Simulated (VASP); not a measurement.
# SnO2 (I4_1/amd) in VASP: a series of runs

The runs below take SnO2 through single point, with r2SCAN.

All numbers are computed with VASP 6.6.1; they aren't measurements. Logs are shortened: lines on timing, memory, paths and dates and some standing lists are left out, and cuts for length are marked.

### Step 1. The cell of the first run

It takes space group I4_1/amd (No. 141, tetragonal). Conventional cell: a = 4.308 Å, b = 4.308 Å, c = 8.794 Å, α = 90.00°, β = 90.00°, γ = 90.00°. Within 2.4 Å of Sn (site symmetry -4m2) lie 6 O at 1.79 to 2.19 Å. Within 2.4 Å of O (site symmetry 2mm) lie 3 Sn at 1.79 to 2.19 Å.

### Step 2. Single point, r2SCAN

Contents of POSCAR:

```
SnO2
1.0
   -2.1539429049      2.1539429049      4.3968436993
    2.1539429049     -2.1539429049      4.3968436993
    2.1539429049      2.1539429049     -4.3968436993
Sn O
2 4
Direct
    0.7500000000      0.2500000000      0.5000000000
    0.0000000000      0.0000000000      0.0000000000
    0.7963663280      0.7963663280      0.0000000000
    0.9536336720      0.4536336720      0.5000000000
    0.2036336720      0.2036336720      0.0000000000
    0.5463663280      0.0463663280      0.5000000000
```

Contents of INCAR.step1:

```
  PREC = Accurate
  ENCUT = 520
  ISMEAR = 0
  SIGMA = 0.05
  LREAL = F
  LASPH = T
  NELM = 100
  NBANDS = 35
  GGA = PE
  ALGO = Normal
  EDIFF = 1E-4
  LWAVE = T
  LCHARG = F
```

Contents of INCAR.step2:

```
  PREC = Accurate
  ENCUT = 520
  EDIFF = 1E-7
  ISMEAR = 0
  SIGMA = 0.05
  LREAL = F
  LASPH = T
  NELM = 100
  ALGO = Normal
  ISIF = 2
  LWAVE = F
  LCHARG = F
  METAGGA = R2SCAN
  LMIXTAU = T
  NBANDS = 35
  ISTART = 1
```

Contents of KPOINTS:

```
regular mesh
0
Gamma
  10 10 10
```

Potentials or basis: VASP PAW PBE potentials, release 64 (Sn_d, O).

On the command line:

```sh
> cat potpaw_PBE.64/Sn_d/POTCAR potpaw_PBE.64/O/POTCAR > POTCAR
> cp INCAR.step1 INCAR
> mpirun -np 1 vasp_std > vasp.out
> cp INCAR.step2 INCAR
> mpirun -np 1 vasp_std > vasp.out
```

OUTCAR:

```text
PREC = Accurate
   ENCUT = 520
   EDIFF = 1E-7
   ISMEAR = 0
   LREAL = F
   LASPH = T
   NELM = 100
   ISIF = 2
   METAGGA = R2SCAN
   ISTART = 1

 ion  position               nearest neighbor table
   1  0.750  0.250  0.500-   4 1.79   6 1.79   5 2.19   3 2.19   3 2.19   5 2.19   2 3.08   2 3.08
                             2 3.08   2 3.08
   2  0.000  0.000  0.000-   3 1.79   5 1.79   4 2.19   6 2.19   6 2.19   4 2.19   1 3.08   1 3.08
                             1 3.08   1 3.08
   3  0.796  0.796  0.000-   2 1.79   1 2.19   1 2.19
   4  0.954  0.454  0.500-   1 1.79   2 2.19   2 2.19
   5  0.204  0.204  0.000-   2 1.79   1 2.19   1 2.19
   6  0.546  0.046  0.500-   1 1.79   2 2.19   2 2.19

  LATTYP: Found a body centered tetragonal cell.
 ALAT       =     4.3078858098
 C/A-ratio  =     2.0413000221

  Lattice vectors:

 A1 = (  -2.1539429049,   2.1539429049,   4.3968436993)
 A2 = (   2.1539429049,  -2.1539429049,   4.3968436993)
 A3 = (   2.1539429049,   2.1539429049,  -4.3968436993)

Analysis of symmetry for initial positions (statically):
=====================================================================
 Subroutine PRICEL returns:
 Original cell was already a primitive cell.

 Routine SETGRP: Setting up the symmetry group for a
 body centered tetragonal supercell.

 Subroutine GETGRP returns: Found 16 space group operations
 (whereof  8 operations were pure point group operations)
 out of a pool of 16 trial point group operations.

The static configuration has the point symmetry D_2d.
 The point group associated with its full space group is D_4h.

Analysis of symmetry for dynamics (positions and initial velocities):
=====================================================================
 Subroutine PRICEL returns:
 Original cell was already a primitive cell.

 Routine SETGRP: Setting up the symmetry group for a
 body centered tetragonal supercell.

 Subroutine GETGRP returns: Found 16 space group operations
 (whereof  8 operations were pure point group operations)
 out of a pool of 16 trial point group operations.

The dynamic configuration has the point symmetry D_2d.
 The point group associated with its full space group is D_4h.

 Subroutine INISYM returns: Found 16 space group operations
 (whereof  8 operations are pure point group operations),
 and found     1 'primitive' translations

----------------------------------------------------------------------------------------

                                     Primitive cell

  volume of cell :      81.5961

  direct lattice vectors                    reciprocal lattice vectors
    -2.153942905  2.153942905  4.396843699     0.000000000  0.232132430  0.113717938
     2.153942905 -2.153942905  4.396843699     0.232132430  0.000000000  0.113717938
     2.153942905  2.153942905 -4.396843699     0.232132430  0.232132430  0.000000000

  length of vectors
     5.348941446  5.348941446  5.348941446     0.258490298  0.258490298  0.328284830

  position of ions in fractional coordinates (direct lattice)
     0.750000000  0.250000000  0.500000000
     0.000000000  0.000000000  0.000000000
     0.796366328  0.796366328  0.000000000
     0.953633672  0.453633672  0.500000000
     0.203633672  0.203633672  0.000000000
     0.546366328  0.046366328  0.500000000

  ion indices of the primitive-cell ions
   primitive index   ion index
                 1           1
                 2           2
                 3           3
                 4           4
                 5           5
                 6           6

----------------------------------------------------------------------------------------

 KPOINTS: regular mesh

Automatic generation of k-mesh.
 Grid dimensions read from file:
 generate k-points for:   10   10   10

 Generating k-lattice:

  Cartesian coordinates                     Fractional coordinates (reciprocal lattice)
     0.000000000  0.023213243  0.011371794     0.100000000 -0.000000000  0.000000000
     0.023213243  0.000000000  0.011371794    -0.000000000  0.100000000  0.000000000
     0.023213243  0.023213243  0.000000000     0.000000000  0.000000000  0.100000000

  Length of vectors
     0.025849030  0.025849030  0.032828483

  Shift w.r.t. Gamma in fractional coordinates (k-lattice)
     0.000000000  0.000000000  0.000000000

 Subroutine IBZKPT returns following result:
 ===========================================

 Found    102 irreducible k-points:

 Following reciprocal coordinates:
            Coordinates               Weight
  0.000000  0.000000  0.000000      1.000000
  0.100000  0.000000 -0.000000      8.000000
  0.200000  0.000000 -0.000000      8.000000
  0.300000  0.000000  0.000000      8.000000
  0.400000  0.000000 -0.000000      8.000000
  0.500000  0.000000 -0.000000      4.000000
[... 16 lines left out ...]
  0.300000  0.300000  0.000000      8.000000
  0.400000  0.300000  0.000000     16.000000
 [... further k-points ...]
   k-points           NKPTS =    102   k-points in BZ     NKDIM =    102   number of bands    NBANDS=     35
   number of dos      NEDOS =    301   number of ions     NIONS =      6
   total plane-waves  NPLWV =  64000
   dimension x,y,z NGX =    40 NGY =   40 NGZ =   40
   dimension x,y,z NGXF=    80 NGYF=   80 NGZF=   80
   ions per type =               2   4
   NGX,Y,Z   is equivalent  to a cutoff of  12.43, 12.43, 12.43 a.u.
   NGXF,Y,Z  is equivalent  to a cutoff of  24.86, 24.86, 24.86 a.u.
 SYSTEM =  unknown system
   PREC   = accura    normal or accurate (medium, high low for compatibility)
   ISTART =      1    job   : 0-new  1-cont  2-samecut
   ICHARG =      0    charge: 1-file 2-atom 10-const
   ISPIN  =      1    spin polarized calculation?
   LNONCOLLINEAR =      F non collinear calculations
   LSORBIT =      F    spin-orbit coupling
   LASPH  =      T    aspherical Exc in radial PAW
   ENCUT  =  520.0 eV  38.22 Ry    6.18 a.u.   9.95  9.95  9.95*2*pi/ulx,y,z
   NELM   =    100;   NELMIN=  2; NELMDL=  0     # of ELM steps
   EDIFF  = 0.1E-06   stopping-criterion for ELM
   LREAL  =      F    real-space projection
   EDIFFG = 0.1E-05   stopping-criterion for IOM
   NSW    =      0    number of steps for IOM
   IBRION =     -1    ionic relax: 0-MD 1-quasi-New 2-CG
   NFREE  =      0    steps in history (QN), initial steepest desc. (CG)
   ISIF   =      2    stress and relaxation
   ISYM   =      2    0-nonsym 1-usesym 2-fastsym
   POTIM  = 0.5000    time-step for ionic-motion
   TEBEG  =    0.0;   TEEND  =   0.0 temperature during run
   PSTRESS=    0.0 pullay stress
   NELECT =      52.0000    total number of electrons
   NUPDOWN=      -1.0000    fix difference up-down
   EMIN   =  10.00;   EMAX   =-10.00  energy-range for DOS
   EFERMI =   0.00;   METHOD = LEGACY
   ISMEAR =     0;   SIGMA  =   0.05  broadening in eV -4-tet -1-fermi 0-gaus
   EFERMI_NEDOS =   21; number of points for ismear=-14 and -15
   IALGO  =     38    algorithm
   IMIX   =      4    mixing-type and parameters
     AMIX     =   0.40;   BMIX     =  1.00
     AMIX_MAG =   1.60;   BMIX_MAG =  1.00
  volume/ion in A,a.u.               =      13.60        91.77
  Fermi-wavevector in a.u.,A,eV,Ry     =   1.408811  2.662267 27.004152  1.984749
  Thomas-Fermi vector in A             =   2.530931
   LORBIT       =      0    0 simple, 1 ext, 2 COOP (PROOUT), +10 PAW based schemes
   METAGGA = R2SCAN    functional components
   LHFCALC =     F    Hartree Fock is set to
   AEXX    =    0.0000 exact exchange contribution
   IVDW    =     0    specifies the selected vdW correction
   LEPSILON=     F    determine dielectric tensor
   LRPA    =     F    only Hartree local field effects (RPA)
 non-spin polarized calculation
 Gauss-broadening in eV      SIGMA  =   0.05
  energy-cutoff  :      520.00
  volume of cell :       81.60
 maximum number of plane-waves:      2224
   NGX = 19   NGY = 19   NGZ = 19

 number of electron      51.9999992 magnetization

 Free energy of the ion-electron system (eV)
  ---------------------------------------------------
  ext. energy  EPLUGINS =         0.00000000
  ---------------------------------------------------
  free energy    TOTEN  =       -81.30446700 eV

  energy without entropy =      -81.30446700  energy(sigma->0) =      -81.30446700

 E-fermi :   3.7235     XC(G=0): -10.9606

 val. band max:        3.5013972105   @ k =   0.2000   0.2000   0.2000
 cond. band min:       7.0333085706   @ k =   0.0000   0.0000   0.0000
 fundamental gap:      3.5319113601
 Fermi energy:         3.7235276275

 k-point     1 :       0.0000    0.0000    0.0000
  band No.  band energies     occupation
      1     -18.5761      2.00000
      2     -18.2331      2.00000
      3     -17.1298      2.00000
      4     -16.9038      2.00000
      5     -16.4150      2.00000
      6     -16.4150      2.00000
[... 27 lines left out ...]
     34      15.9482      0.00000
     35      16.3588      0.00000

 k-point     2 :       0.1000    0.0000   -0.0000
  band No.  band energies     occupation
      1     -18.5696      2.00000
      2     -18.2398      2.00000
      3     -17.1025      2.00000
      4     -16.8728      2.00000
      5     -16.4199      2.00000
      6     -16.4119      2.00000
[... 27 lines left out ...]
     34      15.8061      0.00000
     35      16.4217      0.00000

 k-point     3 :       0.2000    0.0000   -0.0000
  band No.  band energies     occupation
      1     -18.5518      2.00000
      2     -18.2585      2.00000
      3     -17.0271      2.00000
      4     -16.7883      2.00000
      5     -16.4305      2.00000
      6     -16.4033      2.00000
[... 27 lines left out ...]
     34      15.7617      0.00000
     35      16.4603      0.00000
[... 723 lines left out ...]
 k-point    23 :       0.3000    0.3000    0.0000
  band No.  band energies     occupation
      1     -18.4530      2.00000
      2     -18.3343      2.00000
      3     -16.6916      2.00000
      4     -16.5203      2.00000
      5     -16.4055      2.00000
      6     -16.3598      2.00000
[... 27 lines left out ...]
     34      15.9781      0.00000
     35      17.2105      0.00000

 k-point    24 :       0.4000    0.3000    0.0000
  band No.  band energies     occupation
      1     -18.4222      2.00000
      2     -18.3385      2.00000
      3     -16.6444      2.00000
      4     -16.5240      2.00000
      5     -16.3759      2.00000
      6     -16.3494      2.00000
[... 27 lines left out ...]
     34      16.1488      0.00000
     35      17.3776      0.00000

 [... further k-points ...]

------------------------ aborting loop because EDIFF is reached ----------------------------------------

  FORCE on cell =-STRESS in cart. coord.  units (eV):
  Direction    XX          YY          ZZ          XY          YZ          ZX
  --------------------------------------------------------------------------------------
  -------------------------------------------------------------------------------------
  Total       -1.7645313     -1.7645313     42.2476465      0.0000000      0.0000000      0.0000000
  in kB      -34.6473933    -34.6473933    829.5521824      0.0000000      0.0000000      0.0000000
  external PRESSURE =     253.4191320 kB  Pullay stress =       0.0000000 kB

 VOLUME and BASIS-vectors are now :
 -----------------------------------------------------------------------------
  energy-cutoff  :      520.00
  volume of cell :       81.60
      direct lattice vectors                 reciprocal lattice vectors
    -2.153942905  2.153942905  4.396843699     0.000000000  0.232132430  0.113717938
     2.153942905 -2.153942905  4.396843699     0.232132430  0.000000000  0.113717938
     2.153942905  2.153942905 -4.396843699     0.232132430  0.232132430  0.000000000

 POSITION                                       TOTAL-FORCE (eV/Angst)
 -----------------------------------------------------------------------------------
      0.00000      2.15394      2.19842        -0.000000     -0.000000      0.000000
      0.00000      0.00000      0.00000        -0.000000     -0.000000      0.000000
      0.00000      0.00000      7.00300        -0.000000     -0.000000     -5.620139
      0.00000      2.15394      3.98911         0.000000      0.000000      5.620139
      0.00000      0.00000      1.79069         0.000000      0.000000      5.620139
      0.00000      2.15394      0.40773         0.000000      0.000000     -5.620139
 -----------------------------------------------------------------------------------
    total drift:                                0.000000      0.000000     -0.000000

  FREE ENERGIE OF THE ION-ELECTRON SYSTEM (eV)
  ---------------------------------------------------
  free  energy   TOTEN  =       -81.3044670025 eV

  energy  without entropy=      -81.3044670025  energy(sigma->0) =      -81.30446700
```

It took 29 min on 1 thread of Oxide Virtual Turin-like, shared host; peak memory 0.37 GiB.

Results:

```yaml
Free_energy: -81.3045 eV
Pressure: 25.3 GPa
Largest_force: 5.620 eV/Å
Band_gap_on_the_k_mesh: 3.53 eV (least direct gap 4.19 eV)
```

Forces on the atoms (eV/Å):
```
Sn   0.000  0.000  0.000
Sn   0.000  0.000  0.000
O    0.000  0.000 -5.620
O    0.000  0.000  5.620
O    0.000  0.000  5.620
O    0.000  0.000 -5.620
```

Caveat: the stress differs along the axes, from -3 to 83 GPa; the PAW data sets were made with another functional, which shifts forces and pressure a little; spin-orbit coupling is left out, which moves the levels of the heavy elements.

### Step 3. Single point, r2SCAN

Edit POSCAR of step 2 so:

```diff
@@ -2,5 +2,5 @@
 1.0
-   -2.1539429049      2.1539429049      4.3968436993
-    2.1539429049     -2.1539429049      4.3968436993
-    2.1539429049      2.1539429049     -4.3968436993
+   -1.8321023512      1.8321023512      6.0772896760
+    1.8321023512     -1.8321023512      6.0772896760
+    1.8321023512      1.8321023512     -6.0772896760
 Sn O
```

Contents of INCAR.step1:

```
PREC     = Accurate       # precision mode
ENCUT    = 520            # plane-wave cutoff, eV
ISMEAR   = 0              # smearing method
SIGMA    = 0.05           # smearing width, eV
LREAL    = False          # projectors in reciprocal space
LASPH    = True           # aspherical terms in the spheres
NELM     = 60             # most SCF steps
NBANDS   = 35             # bands
GGA      = PE             # functional
ALGO     = Normal         # electronic algorithm
EDIFF    = 1E-4           # SCF threshold, eV
LWAVE    = True           # write WAVECAR
LCHARG   = False          # write CHGCAR
```

Contents of INCAR.step2:

```
PREC     = Accurate       # precision mode
ENCUT    = 520            # plane-wave cutoff, eV
EDIFF    = 1E-6           # SCF threshold, eV
ISMEAR   = 0              # smearing method
SIGMA    = 0.05           # smearing width, eV
LREAL    = False          # projectors in reciprocal space
LASPH    = True           # aspherical terms in the spheres
NELM     = 60             # most SCF steps
ALGO     = Normal         # electronic algorithm
ISIF     = 2              # what is computed and relaxed
LWAVE    = False          # write WAVECAR
LCHARG   = False          # write CHGCAR
METAGGA  = R2SCAN         # meta-GGA
LMIXTAU  = True         
NBANDS   = 35             # bands
ISTART   = 1
```

Contents of KPOINTS:

```
Automatic mesh
0
Gamma
  10 10 10
```

Potentials or basis: VASP PAW PBE potentials, release 64 (Sn_d, O).

On the command line:

```sh
> cat potpaw_PBE.64/Sn_d/POTCAR potpaw_PBE.64/O/POTCAR > POTCAR
> cp INCAR.step1 INCAR
> mpirun -np 1 vasp_std > vasp.out
> cp INCAR.step2 INCAR
> mpirun -np 1 vasp_std > vasp.out
```

Run time: 73 min. Hardware: 1 thread of Oxide Virtual Turin-like, shared host; peak memory 0.49 GiB.

It converged, with:

```
Free energy            : -82.3379 eV
Pressure               : 13.2 GPa
Largest force          : 1.884 eV/Å
Band gap on the k mesh : 2.26 eV (least direct gap 2.59 eV)
```

Forces in eV/Å, atoms in the order of the input:
```
Sn   0.000  0.000  0.000
Sn   0.000  0.000  0.000
O    0.000  0.000  1.884
O    0.000  0.000 -1.884
O    0.000  0.000 -1.884
O    0.000  0.000  1.884
```

Stress tensor (GPa, compression positive):
```
24.16  0.00  0.00
 0.00 24.16  0.00
 0.00  0.00 -8.65
```

Levels at points of the mesh, in eV from the valence-band top:
```tsv
k point	band 24	band 25	band 26	band 27	band 28	band 29
(0.00, 0.00, 0.00)	-0.37	-0.37	-0.33	2.26	5.84	7.48
(0.50, 0.00, 0.00)	-0.67	-0.65	-0.28	5.90	6.35	8.23
(0.50, 0.50, 0.00)	-0.70	-0.05	-0.05	8.50	8.50	8.81
(0.50, 0.50, 0.50)	-0.88	-0.26	-0.26	4.48	4.48	7.45
```

Caveat: the stress differs along the axes, from -9 to 24 GPa; the PAW data sets were made with another functional, which shifts forces and pressure a little; spin-orbit coupling is left out, which moves the levels of the heavy elements. A k mesh can miss the band edges.
